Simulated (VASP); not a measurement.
# C in VASP: single point with PBE+D3(BJ)

Aim: the single point of C with PBE+D3(BJ).

Program: VASP 6.6.1. These are calculated values, not measurements. Logs are shortened: lines on timing, memory, paths and dates and some standing lists are left out, and cuts for length are marked.

### 1 The cell of the first run

The cell holds a slab with vacuum, 2 atoms: a = 2.466 Å, b = 2.466 Å, c = 18.000 Å, α = 90.00°, β = 90.00°, γ = 120.00°.

### 2 Single point, PBE+D3(BJ)

Input file INCAR:

```
SYSTEM = C
PREC = Accurate
ENCUT = 520
EDIFF = 1E-6
ISMEAR = 0
SIGMA = 0.05
LREAL = .False.
LASPH = .True.
NELM = 120
ALGO = Normal
ISIF = 2
LWAVE = .False.
LCHARG = .True.
LDIPOL = .True.
IDIPOL = 3
DIPOL = 0.5 0.5 0.500
GGA = PE
IVDW = 12
LELF = .True.
LVHAR = .True.
LVACPOTAV = .True.
NBANDS = 11
GGA_COMPAT = .False.
NELMDL = -8
```

Input file KPOINTS:

```
Automatic mesh
0
Gamma
  15 15 1
  0 0 0
```

Input file POSCAR:

```
C
1.0
    2.4657097512     -0.0000000029      0.0000000000
   -1.2328548731      2.1353672843      0.0000000000
    0.0000000000      0.0000000000     18.0001609214
C
2
Direct
    0.0000000000      0.0000000000      0.5000000000
    0.3333333333      0.6666666667      0.5000000000
```

Potentials or basis: VASP PAW PBE potentials, release 64 (C).

On the command line:

```sh
$ cat potpaw_PBE.64/C/POTCAR > POTCAR
$ mpirun -np 1 vasp_std > vasp.out
```

OUTCAR:

```text
SYSTEM = C
   PREC = Accurate
   ENCUT = 520
   EDIFF = 1E-6
   ISMEAR = 0
   LREAL = .False.
   LASPH = .True.
   NELM = 120
   ISIF = 2
   GGA = PE
   IVDW = 12
   NELMDL = -8
 IVDW          = 12

 ion  position               nearest neighbor table
   1  0.000  0.000  0.500-   2 1.42   2 1.42   2 1.42
   2  0.333  0.667  0.500-   1 1.42   1 1.42   1 1.42

  LATTYP: Found a hexagonal cell.
 ALAT       =     2.4657097512
 C/A-ratio  =     7.3001945637

  Lattice vectors:

 A1 = (   2.4657097512,  -0.0000000029,   0.0000000000)
 A2 = (  -1.2328548731,   2.1353672843,   0.0000000000)
 A3 = (   0.0000000000,   0.0000000000,  18.0001609214)

Analysis of symmetry for initial positions (statically):
=====================================================================
 Subroutine PRICEL returns:
 Original cell was already a primitive cell.

 Routine SETGRP: Setting up the symmetry group for a
 hexagonal supercell.

 Subroutine GETGRP returns: Found 24 space group operations
 (whereof 12 operations were pure point group operations)
 out of a pool of 24 trial point group operations.

The static configuration has the point symmetry D_3h.
 The point group associated with its full space group is D_6h.

Analysis of symmetry for dynamics (positions and initial velocities):
=====================================================================
 Subroutine PRICEL returns:
 Original cell was already a primitive cell.

 Routine SETGRP: Setting up the symmetry group for a
 hexagonal supercell.

 Subroutine GETGRP returns: Found 24 space group operations
 (whereof 12 operations were pure point group operations)
 out of a pool of 24 trial point group operations.

The dynamic configuration has the point symmetry D_3h.
 The point group associated with its full space group is D_6h.

 Subroutine INISYM returns: Found 24 space group operations
 (whereof 12 operations are pure point group operations),
 and found     1 'primitive' translations

----------------------------------------------------------------------------------------

                                     Primitive cell

  volume of cell :      94.7744

  direct lattice vectors                    reciprocal lattice vectors
     2.465709751 -0.000000003  0.000000000     0.405562739  0.234151756  0.000000000
    -1.232854873  2.135367284  0.000000000     0.000000001  0.468303513  0.000000000
     0.000000000  0.000000000 18.000160921     0.000000000  0.000000000  0.055555059

  length of vectors
     2.465709751  2.465709751 18.000160921     0.468303513  0.468303513  0.055555059

  position of ions in fractional coordinates (direct lattice)
     0.000000000  0.000000000  0.500000000
     0.333333333  0.666666667  0.500000000

  ion indices of the primitive-cell ions
   primitive index   ion index
                 1           1
                 2           2

----------------------------------------------------------------------------------------

 KPOINTS: Automatic mesh

Automatic generation of k-mesh.
 Grid dimensions read from file:
 generate k-points for:   15   15    1

 Generating k-lattice:

  Cartesian coordinates                     Fractional coordinates (reciprocal lattice)
     0.027037516  0.015610117  0.000000000     0.066666667  0.000000000  0.000000000
     0.000000000  0.031220234  0.000000000    -0.000000000  0.066666667  0.000000000
     0.000000000  0.000000000  0.055555059     0.000000000  0.000000000  1.000000000

  Length of vectors
     0.031220234  0.031220234  0.055555059

  Shift w.r.t. Gamma in fractional coordinates (k-lattice)
     0.000000000  0.000000000  0.000000000

 Subroutine IBZKPT returns following result:
 ===========================================

 Found     27 irreducible k-points:

 Following reciprocal coordinates:
            Coordinates               Weight
  0.000000  0.000000  0.000000      1.000000
  0.066667  0.000000  0.000000      6.000000
  0.133333  0.000000  0.000000      6.000000
  0.200000 -0.000000  0.000000      6.000000
  0.266667  0.000000  0.000000      6.000000
  0.333333  0.000000  0.000000      6.000000
[... 16 lines left out ...]
  0.333333  0.200000  0.000000     12.000000
  0.400000  0.200000  0.000000      6.000000
 [... further k-points ...]
   k-points           NKPTS =     27   k-points in BZ     NKDIM =     27   number of bands    NBANDS=     11
   number of dos      NEDOS =    301   number of ions     NIONS =      2
   total plane-waves  NPLWV =  45360
   dimension x,y,z NGX =    18 NGY =   18 NGZ =  140
   dimension x,y,z NGXF=    36 NGYF=   36 NGZF=  280
   ions per type =               2
   NGX,Y,Z   is equivalent  to a cutoff of  12.14, 12.14, 12.93 a.u.
   NGXF,Y,Z  is equivalent  to a cutoff of  24.27, 24.27, 25.86 a.u.
 SYSTEM =  C
   PREC   = accura    normal or accurate (medium, high low for compatibility)
   ISTART =      0    job   : 0-new  1-cont  2-samecut
   ICHARG =      2    charge: 1-file 2-atom 10-const
   ISPIN  =      1    spin polarized calculation?
   LNONCOLLINEAR =      F non collinear calculations
   LSORBIT =      F    spin-orbit coupling
   LASPH  =      T    aspherical Exc in radial PAW
   ENCUT  =  520.0 eV  38.22 Ry    6.18 a.u.   4.58  4.58 33.47*2*pi/ulx,y,z
   NELM   =    120;   NELMIN=  2; NELMDL= -8     # of ELM steps
   EDIFF  = 0.1E-05   stopping-criterion for ELM
   LREAL  =      F    real-space projection
   EDIFFG = 0.1E-04   stopping-criterion for IOM
   NSW    =      0    number of steps for IOM
   IBRION =     -1    ionic relax: 0-MD 1-quasi-New 2-CG
   NFREE  =      0    steps in history (QN), initial steepest desc. (CG)
   ISIF   =      2    stress and relaxation
   ISYM   =      2    0-nonsym 1-usesym 2-fastsym
   POTIM  = 0.5000    time-step for ionic-motion
   TEBEG  =    0.0;   TEEND  =   0.0 temperature during run
   PSTRESS=    0.0 pullay stress
   NELECT =       8.0000    total number of electrons
   NUPDOWN=      -1.0000    fix difference up-down
   EMIN   =  10.00;   EMAX   =-10.00  energy-range for DOS
   EFERMI =   0.00;   METHOD = LEGACY
   ISMEAR =     0;   SIGMA  =   0.05  broadening in eV -4-tet -1-fermi 0-gaus
   EFERMI_NEDOS =   21; number of points for ismear=-14 and -15
   IALGO  =     38    algorithm
   IMIX   =      4    mixing-type and parameters
     AMIX     =   0.40;   BMIX     =  1.00
     AMIX_MAG =   1.60;   BMIX_MAG =  1.00
  volume/ion in A,a.u.               =      47.39       319.78
  Fermi-wavevector in a.u.,A,eV,Ry     =   0.718138  1.357084  7.016825  0.515722
  Thomas-Fermi vector in A             =   1.806999
   LORBIT       =      0    0 simple, 1 ext, 2 COOP (PROOUT), +10 PAW based schemes
   GGA     = PE    functional components
   LHFCALC =     F    Hartree Fock is set to
   AEXX    =    0.0000 exact exchange contribution
   IVDW    =    12    specifies the selected vdW correction
   LEPSILON=     F    determine dielectric tensor
   LRPA    =     F    only Hartree local field effects (RPA)
 non-spin polarized calculation
 Gauss-broadening in eV      SIGMA  =   0.05
  energy-cutoff  :      520.00
  volume of cell :       94.77
 maximum number of plane-waves:      2590
   NGX =  9   NGY =  9   NGZ = 67

 number of electron       7.9999997 magnetization

 dipolmoment           0.000000      0.000000      0.000000 electrons x Angstroem

 Free energy of the ion-electron system (eV)
  ---------------------------------------------------
  ext. energy  EPLUGINS =         0.00000000
  ---------------------------------------------------
  free energy    TOTEN  =       -18.44845889 eV

  energy without entropy =      -18.44795738  energy(sigma->0) =      -18.44820814

 E-fermi :  -2.5747     XC(G=0):  -2.3965

 val. band max:       -2.5746648536   @ k =   0.3333   0.3333   0.0000
 cond. band min:      -2.5746648511   @ k =   0.3333   0.3333   0.0000
 fundamental gap:      0.0000000026
 Fermi energy:        -2.5746648523

 k-point     1 :       0.0000    0.0000    0.0000
  band No.  band energies     occupation
      1     -22.0999      2.00000
      2     -10.1942      2.00000
      3      -5.6207      2.00000
      4      -5.6207      2.00000
      5       0.6839      0.00000
      6       1.5058      0.00000
      7       1.9190      0.00000
      8       3.1161      0.00000
      9       3.6615      0.00000
     10       5.7330      0.00000
     11       5.7330      0.00000

 k-point     2 :       0.0667    0.0000    0.0000
  band No.  band energies     occupation
      1     -21.9949      2.00000
      2     -10.0687      2.00000
      3      -6.0450      2.00000
      4      -5.8427      2.00000
      5       0.8265      0.00000
      6       1.6500      0.00000
      7       2.0650      0.00000
      8       3.2604      0.00000
      9       3.8050      0.00000
     10       5.7807      0.00000
     11       6.1837      0.00000

 k-point     3 :       0.1333    0.0000    0.0000
  band No.  band energies     occupation
      1     -21.6805      2.00000
      2      -9.6945      2.00000
      3      -7.1725      2.00000
      4      -6.4055      2.00000
      5       1.2542      0.00000
      6       2.0823      0.00000
      7       2.5028      0.00000
      8       3.6929      0.00000
      9       4.2352      0.00000
     10       5.7973      0.00000
     11       6.3421      0.00000
[... 267 lines left out ...]
 k-point    23 :       0.3333    0.2000    0.0000
  band No.  band energies     occupation
      1     -17.1766      2.00000
      2     -14.2253      2.00000
      3     -11.2894      2.00000
      4      -4.7246      2.00000
      5      -0.5391      0.00000
      6       7.5776      0.00000
      7       8.1192      0.00000
      8       8.3171      0.00000
      9       9.0656      0.00000
     10       9.6035      0.00000
     11      10.6579      0.00000

 k-point    24 :       0.4000    0.2000    0.0000
  band No.  band energies     occupation
      1     -16.2502      2.00000
      2     -15.2609      2.00000
      3     -11.4221      2.00000
      4      -4.0764      2.00000
      5      -1.2761      0.00000
      6       8.2355      0.00000
      7       8.7508      0.00000
      8       9.3286      0.00000
      9       9.5567      0.00000
     10      10.5781      0.00000
     11      11.0769      0.00000

 [... further k-points ...]

------------------------ aborting loop because EDIFF is reached ----------------------------------------

 Edisp (eV)   -0.17728

 E8    (eV) :    -0.0555

  FORCE on cell =-STRESS in cart. coord.  units (eV):
  Direction    XX          YY          ZZ          XY          YZ          ZX
  --------------------------------------------------------------------------------------
  -------------------------------------------------------------------------------------
  Total       0.08089     0.08089    -0.01153    -0.00000     0.00000    -0.00000
  in kB       1.36753     1.36753    -0.19487    -0.00000     0.00000    -0.00000
  external pressure =        0.85 kB  Pullay stress =        0.00 kB

 VOLUME and BASIS-vectors are now :
 -----------------------------------------------------------------------------
  energy-cutoff  :      520.00
  volume of cell :       94.77
      direct lattice vectors                 reciprocal lattice vectors
     2.465709751 -0.000000003  0.000000000     0.405562739  0.234151756  0.000000000
    -1.232854873  2.135367284  0.000000000     0.000000001  0.468303513  0.000000000
     0.000000000  0.000000000 18.000160921     0.000000000  0.000000000  0.055555059

 POSITION                                       TOTAL-FORCE (eV/Angst)
 -----------------------------------------------------------------------------------
      0.00000      0.00000      9.00008         0.000000     -0.000000      0.000000
      0.00000      1.42358      9.00008        -0.000000      0.000000      0.000000
 -----------------------------------------------------------------------------------
    total drift:                                0.000000     -0.000000     -0.000000

  FREE ENERGIE OF THE ION-ELECTRON SYSTEM (eV)
  ---------------------------------------------------
  free  energy   TOTEN  =       -18.6257426605 eV

  energy  without entropy=      -18.6252411586  energy(sigma->0) =      -18.62549191

 vacuum level on the upper side and lower side of the slab         1.669         1.669
```

Wall time 35 s (1 thread of Intel Xeon 8481C, shared host); peak memory 0.2 GiB.

What came out:

```
Free energy                : -18.6257 eV
Band gap on the k mesh     : zero (filled and empty bands touch)
Dispersion energy per atom : -0.089 eV
```
